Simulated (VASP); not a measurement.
# WS2 (Cm) in VASP: further runs

The runs below take WS2 through single point, with PBEsol+D3(BJ).

All numbers are computed with VASP 6.6.1; they aren't measurements. Logs are shortened: lines on timing, memory, paths and dates and some standing lists are left out, and cuts for length are marked.

## (1) The cell of the first run

Symmetry: Cm, No. 8, monoclinic system. Conventional cell: a = 5.470 Å, b = 3.158 Å, c = 6.427 Å, α = 90.00°, β = 106.48°, γ = 90.00°. W (site symmetry m) has 6 S at 2.29 to 2.65 Å within 3.0 Å. Within 3.0 Å of S (site symmetry m) lie 3 W at 2.29 to 2.63 Å. S (site symmetry m) has 3 W at 2.32 to 2.65 Å and 7 S at 3.13 to 3.16 Å within 3.2 Å.

## (2) Single point, PBEsol+D3(BJ) (atom 1 (W) moved by (+0.300, +0.000) A along y and z)

INCAR

```
SYSTEM = WS2
ALGO = Normal ; EDIFF = 1E-6
ENCUT = 520 ; GGA = PS
ISIF = 2 ; ISMEAR = 0
IVDW = 12 ; LASPH = .TRUE.
LCHARG = .FALSE. ; LREAL = .FALSE.
LWAVE = .FALSE. ; NBANDS = 20
NELM = 100 ; PREC = Accurate
SIGMA = 0.05
```

KPOINTS

```
k-points
0
G
  12 12 12
  0 0 0
```

POSCAR

```
WS2
1.0
    1.5790003843      0.9116362969      6.1633300000
   -1.5790003843      0.9116362969      6.1633300000
    0.0000000000     -1.8232725938      6.1633300000
W S
1 2
Direct
    0.0548464340      0.0548464340     -0.1096928680
    0.7503000000      0.7503000000      0.7503000000
    0.5810000000      0.5810000000      0.5810000000
```

Potentials or basis: VASP PAW PBE potentials, release 64 (W_sv, S).

Run with:

```bash
> cat potpaw_PBE.64/W_sv/POTCAR potpaw_PBE.64/S/POTCAR > POTCAR
> mpirun -np 1 vasp_std > vasp.out
```

OUTCAR:

```text
SYSTEM = WS2
   EDIFF = 1E-6
   ENCUT = 520
   GGA = PS
   ISIF = 2
   ISMEAR = 0
   IVDW = 12
   LASPH = .TRUE.
   LREAL = .FALSE.
   NELM = 100
   PREC = Accurate
 IVDW          = 12

 ion  position               nearest neighbor table
   1  0.055  0.055  0.890-   2 2.29   2 2.29   3 2.32   3 2.32   2 2.63   3 2.65
   2  0.750  0.750  0.750-   1 2.29   1 2.29   1 2.63
   3  0.581  0.581  0.581-   1 2.32   1 2.32   1 2.65

  LATTYP: Found a trigonal (rhomboedric) cell.
 ALAT       =     6.4273602389
 COS(alpha) =     0.8792939096

  Lattice vectors:

 A1 = (   1.5790003843,   0.9116362969,   6.1633300000)
 A2 = (  -1.5790003843,   0.9116362969,   6.1633300000)
 A3 = (   0.0000000000,  -1.8232725938,   6.1633300000)

Analysis of symmetry for initial positions (statically):
=====================================================================
 Subroutine PRICEL returns:
 Original cell was already a primitive cell.

 Routine SETGRP: Setting up the symmetry group for a
 trigonal (rhombohedral) supercell.

 Subroutine GETGRP returns: Found  2 space group operations
 (whereof  2 operations were pure point group operations)
 out of a pool of 12 trial point group operations.

The static configuration has the point symmetry C_1h.

Analysis of symmetry for dynamics (positions and initial velocities):
=====================================================================
 Subroutine PRICEL returns:
 Original cell was already a primitive cell.

 Routine SETGRP: Setting up the symmetry group for a
 trigonal (rhombohedral) supercell.

 Subroutine GETGRP returns: Found  2 space group operations
 (whereof  2 operations were pure point group operations)
 out of a pool of 12 trial point group operations.

The dynamic configuration has the point symmetry C_1h.

 Subroutine INISYM returns: Found  2 space group operations
 (whereof  2 operations are pure point group operations),
 and found     1 'primitive' translations

----------------------------------------------------------------------------------------

                                     Primitive cell

  volume of cell :      53.2317

  direct lattice vectors                    reciprocal lattice vectors
     1.579000384  0.911636297  6.163330000     0.316656034  0.182821447  0.054083318
    -1.579000384  0.911636297  6.163330000    -0.316656034  0.182821447  0.054083318
     0.000000000 -1.823272594  6.163330000     0.000000000 -0.365642893  0.054083318

  length of vectors
     6.427360239  6.427360239  6.427360239     0.369621064  0.369621064  0.369621064

  position of ions in fractional coordinates (direct lattice)
     0.054846434  0.054846434  0.890307132
     0.750300000  0.750300000  0.750300000
     0.581000000  0.581000000  0.581000000

  ion indices of the primitive-cell ions
   primitive index   ion index
                 1           1
                 2           2
                 3           3

----------------------------------------------------------------------------------------

 KPOINTS: k-points

Automatic generation of k-mesh.
 Grid dimensions read from file:
 generate k-points for:   12   12   12

 Generating k-lattice:

  Cartesian coordinates                     Fractional coordinates (reciprocal lattice)
     0.026388003  0.015235121  0.004506943     0.083333333  0.000000000  0.000000000
    -0.026388003  0.015235121  0.004506943     0.000000000  0.083333333  0.000000000
     0.000000000 -0.030470241  0.004506943     0.000000000  0.000000000  0.083333333

  Length of vectors
     0.030801755  0.030801755  0.030801755

  Shift w.r.t. Gamma in fractional coordinates (k-lattice)
     0.000000000  0.000000000  0.000000000

 Subroutine IBZKPT returns following result:
 ===========================================

 Found    476 irreducible k-points:

 Following reciprocal coordinates:
            Coordinates               Weight
  0.000000  0.000000  0.000000      1.000000
  0.083333  0.000000  0.000000      4.000000
  0.000000  0.000000  0.083333      2.000000
  0.166667  0.000000  0.000000      4.000000
 -0.000000 -0.000000  0.166667      2.000000
  0.250000  0.000000  0.000000      4.000000
[... 16 lines left out ...]
 -0.333333 -0.000000 -0.083333      4.000000
  0.083333  0.000000  0.333333      4.000000
 [... further k-points ...]
   k-points           NKPTS =    476   k-points in BZ     NKDIM =    476   number of bands    NBANDS=     20
   number of dos      NEDOS =    301   number of ions     NIONS =      3
   total plane-waves  NPLWV = 110592
   dimension x,y,z NGX =    48 NGY =   48 NGZ =   48
   dimension x,y,z NGXF=    96 NGYF=   96 NGZF=   96
   ions per type =               1   2
   NGX,Y,Z   is equivalent  to a cutoff of  12.42, 12.42, 12.42 a.u.
   NGXF,Y,Z  is equivalent  to a cutoff of  24.83, 24.83, 24.83 a.u.
 SYSTEM =  WS2
   PREC   = accura    normal or accurate (medium, high low for compatibility)
   ISTART =      0    job   : 0-new  1-cont  2-samecut
   ICHARG =      2    charge: 1-file 2-atom 10-const
   ISPIN  =      1    spin polarized calculation?
   LNONCOLLINEAR =      F non collinear calculations
   LSORBIT =      F    spin-orbit coupling
   LASPH  =      T    aspherical Exc in radial PAW
   ENCUT  =  520.0 eV  38.22 Ry    6.18 a.u.  11.95 11.95 11.95*2*pi/ulx,y,z
   NELM   =    100;   NELMIN=  2; NELMDL= -5     # of ELM steps
   EDIFF  = 0.1E-05   stopping-criterion for ELM
   LREAL  =      F    real-space projection
   EDIFFG = 0.1E-04   stopping-criterion for IOM
   NSW    =      0    number of steps for IOM
   IBRION =     -1    ionic relax: 0-MD 1-quasi-New 2-CG
   NFREE  =      0    steps in history (QN), initial steepest desc. (CG)
   ISIF   =      2    stress and relaxation
   ISYM   =      2    0-nonsym 1-usesym 2-fastsym
   POTIM  = 0.5000    time-step for ionic-motion
   TEBEG  =    0.0;   TEEND  =   0.0 temperature during run
   PSTRESS=    0.0 pullay stress
   NELECT =      26.0000    total number of electrons
   NUPDOWN=      -1.0000    fix difference up-down
   EMIN   =  10.00;   EMAX   =-10.00  energy-range for DOS
   EFERMI =   0.00;   METHOD = LEGACY
   ISMEAR =     0;   SIGMA  =   0.05  broadening in eV -4-tet -1-fermi 0-gaus
   EFERMI_NEDOS =   21; number of points for ismear=-14 and -15
   IALGO  =     38    algorithm
   IMIX   =      4    mixing-type and parameters
     AMIX     =   0.40;   BMIX     =  1.00
     AMIX_MAG =   1.60;   BMIX_MAG =  1.00
  volume/ion in A,a.u.               =      17.74       119.74
  Fermi-wavevector in a.u.,A,eV,Ry     =   1.289266  2.436359 22.615688  1.662206
  Thomas-Fermi vector in A             =   2.421169
   LORBIT       =      0    0 simple, 1 ext, 2 COOP (PROOUT), +10 PAW based schemes
   GGA     = PS    functional components
   LHFCALC =     F    Hartree Fock is set to
   AEXX    =    0.0000 exact exchange contribution
   IVDW    =    12    specifies the selected vdW correction
   LEPSILON=     F    determine dielectric tensor
   LRPA    =     F    only Hartree local field effects (RPA)
 non-spin polarized calculation
 Gauss-broadening in eV      SIGMA  =   0.05
  energy-cutoff  :      520.00
  volume of cell :       53.23
 maximum number of plane-waves:      1450
   NGX = 23   NGY = 23   NGZ = 23

 number of electron      26.0000001 magnetization

 Free energy of the ion-electron system (eV)
  ---------------------------------------------------
  ext. energy  EPLUGINS =         0.00000000
  ---------------------------------------------------
  free energy    TOTEN  =       -24.37380144 eV

  energy without entropy =      -24.37380144  energy(sigma->0) =      -24.37380144

 E-fermi :   7.6673     XC(G=0): -11.1105

 val. band max:        7.2966039969   @ k =   0.5000   0.5000   0.5000
 cond. band min:       8.0619094779   @ k =   0.0000   0.0000   0.0000
 fundamental gap:      0.7653054810
 Fermi energy:         7.6673188964

 k-point     1 :       0.0000    0.0000    0.0000
  band No.  band energies     occupation
      1     -67.1811      2.00000
      2     -31.5137      2.00000
      3     -31.3258      2.00000
      4     -31.2315      2.00000
      5      -8.2889      2.00000
      6      -6.2419      2.00000
[... 12 lines left out ...]
     19      15.0452      0.00000
     20      15.6500      0.00000

 k-point     2 :       0.0833    0.0000    0.0000
  band No.  band energies     occupation
      1     -67.1798      2.00000
      2     -31.5089      2.00000
      3     -31.3484      2.00000
      4     -31.2408      2.00000
      5      -8.1608      2.00000
      6      -6.2203      2.00000
[... 12 lines left out ...]
     19      15.6169      0.00000
     20      15.8819      0.00000

 k-point     3 :       0.0000    0.0000    0.0833
  band No.  band energies     occupation
      1     -67.1798      2.00000
      2     -31.5097      2.00000
      3     -31.3314      2.00000
      4     -31.2552      2.00000
      5      -8.1808      2.00000
      6      -6.1904      2.00000
[... 12 lines left out ...]
     19      15.3640      0.00000
     20      15.5223      0.00000

 k-point     4 :       0.1667    0.0000    0.0000
  band No.  band energies     occupation
      1     -67.1762      2.00000
      2     -31.4958      2.00000
      3     -31.4133      2.00000
      4     -31.2623      2.00000
      5      -7.7932      2.00000
      6      -6.1595      2.00000
[... 12 lines left out ...]
     19      16.0802      0.00000
     20      16.5136      0.00000

 k-point     5 :      -0.0000   -0.0000    0.1667
  band No.  band energies     occupation
      1     -67.1765      2.00000
      2     -31.4987      2.00000
      3     -31.3467      2.00000
      4     -31.3195      2.00000
      5      -7.8738      2.00000
      6      -6.0409      2.00000
[... 12 lines left out ...]
     19      15.4157      0.00000
     20      15.9380      0.00000
[... 353 lines left out ...]
      6      -5.9545      2.00000
[... 12 lines left out ...]
     19      15.8549      0.00000
     20      16.1110      0.00000

 k-point    22 :       0.3333    0.0833   -0.0000
  band No.  band energies     occupation
      1     -67.1686      2.00000
      2     -31.5365      2.00000
      3     -31.4682      2.00000
      4     -31.3236      2.00000
      5      -6.8885      2.00000
      6      -5.9430      2.00000
[... 12 lines left out ...]
     19      15.5657      0.00000
     20      15.7095      0.00000

 k-point    23 :      -0.3333   -0.0000   -0.0833
  band No.  band energies     occupation
      1     -67.1684      2.00000
      2     -31.5693      2.00000
      3     -31.4653      2.00000
      4     -31.2999      2.00000
      5      -6.7995      2.00000
      6      -6.0752      2.00000
[... 12 lines left out ...]
     19      15.4259      0.00000
     20      15.5517      0.00000

 k-point    24 :       0.0833    0.0000    0.3333
  band No.  band energies     occupation
      1     -67.1689      2.00000
      2     -31.4739      2.00000
      3     -31.4601      2.00000
      4     -31.3830      2.00000
      5      -7.0682      2.00000
      6      -5.7062      2.00000
[... 12 lines left out ...]
     19      15.3787      0.00000
     20      15.6301      0.00000

 [... further k-points ...]

------------------------ aborting loop because EDIFF is reached ----------------------------------------

 Edisp (eV)   -1.15334

 E8    (eV) :    -0.7474

  FORCE on cell =-STRESS in cart. coord.  units (eV):
  Direction    XX          YY          ZZ          XY          YZ          ZX
  --------------------------------------------------------------------------------------
  -------------------------------------------------------------------------------------
  Total       2.10191    -2.65504     1.87781     0.00000     0.18578     0.00000
  in kB      63.26363   -79.91191    56.51857     0.00000     5.59158     0.00000
  external pressure =       13.29 kB  Pullay stress =        0.00 kB

 VOLUME and BASIS-vectors are now :
 -----------------------------------------------------------------------------
  energy-cutoff  :      520.00
  volume of cell :       53.23
      direct lattice vectors                 reciprocal lattice vectors
     1.579000384  0.911636297  6.163330000     0.316656034  0.182821447  0.054083318
    -1.579000384  0.911636297  6.163330000    -0.316656034  0.182821447  0.054083318
     0.000000000 -1.823272594  6.163330000     0.000000000 -0.365642893  0.054083318

 POSITION                                       TOTAL-FORCE (eV/Angst)
 -----------------------------------------------------------------------------------
      0.00000     -1.52327      6.16333         0.000000     -5.514014     -0.641443
      0.00000      0.00000     13.87304         0.000000      2.843442      1.294543
      0.00000      0.00000     10.74268         0.000000      2.670572     -0.653099
 -----------------------------------------------------------------------------------
    total drift:                                0.000000     -0.000112      0.000006

  FREE ENERGIE OF THE ION-ELECTRON SYSTEM (eV)
  ---------------------------------------------------
  free  energy   TOTEN  =       -25.5271435587 eV

  energy  without entropy=      -25.5271435587  energy(sigma->0) =      -25.52714356
```

It took 17 min on 1 thread of Intel Xeon Platinum 8259CL at 2.50GHz (Skylake/Cascade Lake), shared host; peak memory 0.68 GiB.

What came out:

```yaml
Free_energy: -25.5271 eV
Pressure: 1.3 GPa
Largest_force: 5.551 eV/Å
Band_gap_on_the_k_mesh: 0.77 eV (least direct gap 0.80 eV)
Dispersion_energy_per_atom: -0.384 eV
```

Forces on the atoms (eV/Å):
```
W    0.000 -5.514 -0.641
S    0.000  2.843  1.295
S    0.000  2.671 -0.653
```

Levels at points of the mesh, in eV from the valence-band top:
```csv
k point,band 10,band 11,band 12,band 13,band 14,band 15,band 16,band 17
"(0.00, 0.00, 0.00)",-2.94,-1.60,-1.22,-0.47,0.77,1.70,2.14,3.88
"(0.50, 0.00, 0.00)",-3.68,-2.75,-2.70,-0.57,2.13,2.19,2.83,4.33
"(0.00, 0.00, 0.50)",-4.73,-1.91,-1.79,-1.11,2.47,2.52,2.97,4.25
"(0.50, 0.50, 0.00)",-4.66,-2.58,-1.99,-0.92,2.24,2.46,3.02,4.72
"(0.50, 0.00, 0.50)",-3.83,-3.08,-2.52,-0.69,2.11,2.26,2.99,4.79
"(0.50, 0.50, 0.50)",-3.47,-2.96,-0.47,0.00,0.80,1.59,2.05,4.04
```

Caveat: the cell differs from its parent crystal (atom 1 (W) moved by (+0.300, +0.000) A along y and z); the stress differs along the axes, from -8 to 6 GPa; the PAW data sets were made with another functional, which shifts forces and pressure a little; spin-orbit coupling is left out, which moves the levels of the heavy elements. A k mesh can miss the band edges.

## (3) Single point, PBEsol+D3(BJ) (atom 1 (W) moved by (-0.300, -0.150) A along y and z)

INCAR

```
SYSTEM = WS2
PREC = Accurate ; ENCUT = 520
EDIFF = 1E-6 ; ISMEAR = 0
SIGMA = 0.05 ; LREAL = .False.
LASPH = .True. ; NELM = 60
ALGO = Normal ; ISIF = 2
LWAVE = .False. ; LCHARG = .False.
GGA = PS ; IVDW = 12
NBANDS = 20
```

KPOINTS

```
Automatic mesh
0
Gamma
  12 12 12
  0 0 0
```

Edit POSCAR of step 2 so:

```diff
@@ -8,3 +8,3 @@
 Direct
-    0.0548464340      0.0548464340     -0.1096928680
+   -0.0629589316     -0.0629589316      0.1015803704
     0.7503000000      0.7503000000      0.7503000000
```

Potentials or basis: VASP PAW PBE potentials, release 64 (W_sv, S).

Run with:

```bash
> cat potpaw_PBE.64/W_sv/POTCAR potpaw_PBE.64/S/POTCAR > POTCAR
> mpirun -np 1 vasp_std > vasp.out
```

OUTCAR:

```text
SYSTEM = WS2
   PREC = Accurate
   ENCUT = 520
   EDIFF = 1E-6
   ISMEAR = 0
   LREAL = .False.
   LASPH = .True.
   NELM = 60
   ISIF = 2
   GGA = PS
   IVDW = 12
 IVDW          = 12

 ion  position               nearest neighbor table
   1  0.937  0.937  0.102-   3 2.09   2 2.28   3 2.45   3 2.45   2 2.62   2 2.62
   2  0.750  0.750  0.750-   1 2.28   1 2.62   1 2.62
   3  0.581  0.581  0.581-   1 2.09   1 2.45   1 2.45

  LATTYP: Found a trigonal (rhomboedric) cell.
 ALAT       =     6.4273602389
 COS(alpha) =     0.8792939096

  Lattice vectors:
[... 743 lines left out ...]

 Edisp (eV)   -1.15331

 E8    (eV) :    -0.7474

  FORCE on cell =-STRESS in cart. coord.  units (eV):
  Direction    XX          YY          ZZ          XY          YZ          ZX
  --------------------------------------------------------------------------------------
  -------------------------------------------------------------------------------------
  Total      -1.92277     3.75216     3.28891     0.00000     3.18396     0.00000
  in kB     -57.87198   112.93327    98.99029     0.00000    95.83149     0.00000
  external pressure =       51.35 kB  Pullay stress =        0.00 kB

 VOLUME and BASIS-vectors are now :
 -----------------------------------------------------------------------------
  energy-cutoff  :      520.00
  volume of cell :       53.23
      direct lattice vectors                 reciprocal lattice vectors
     1.579000384  0.911636297  6.163330000     0.316656034  0.182821447  0.054083318
    -1.579000384  0.911636297  6.163330000    -0.316656034  0.182821447  0.054083318
     0.000000000 -1.823272594  6.163330000     0.000000000 -0.365642893  0.054083318

 POSITION                                       TOTAL-FORCE (eV/Angst)
 -----------------------------------------------------------------------------------
      0.00000      1.52327     12.17666         0.000000      6.948442      4.949301
      0.00000      0.00000     13.87304         0.000000     -2.175011     -0.856235
      0.00000      0.00000     10.74268         0.000000     -4.773431     -4.093066
 -----------------------------------------------------------------------------------
    total drift:                                0.000000     -0.000085      0.000337

  FREE ENERGIE OF THE ION-ELECTRON SYSTEM (eV)
  ---------------------------------------------------
  free  energy   TOTEN  =       -25.1044149899 eV

  energy  without entropy=      -25.1044149899  energy(sigma->0) =      -25.10441499
```

Wall time 19 min (1 thread of Intel Xeon Platinum 8259CL at 2.50GHz (Skylake/Cascade Lake), shared host); peak memory 0.68 GiB.

What came out:

```
Free energy                : -25.1044 eV
Pressure                   : 5.1 GPa
Largest force              : 8.531 eV/Å
Band gap on the k mesh     : 0.77 eV (least direct gap 0.81 eV)
Dispersion energy per atom : -0.384 eV
```

Forces in eV/Å, atoms in the order of the input:
```
W    0.000  6.948  4.949
S    0.000 -2.175 -0.856
S    0.000 -4.773 -4.093
```

Caveat: the cell differs from its parent crystal (atom 1 (W) moved by (-0.300, -0.150) A along y and z); the stress differs along the axes, from -6 to 11 GPa; the PAW data sets were made with another functional, which shifts forces and pressure a little; spin-orbit coupling is left out, which moves the levels of the heavy elements. A k mesh can miss the band edges.
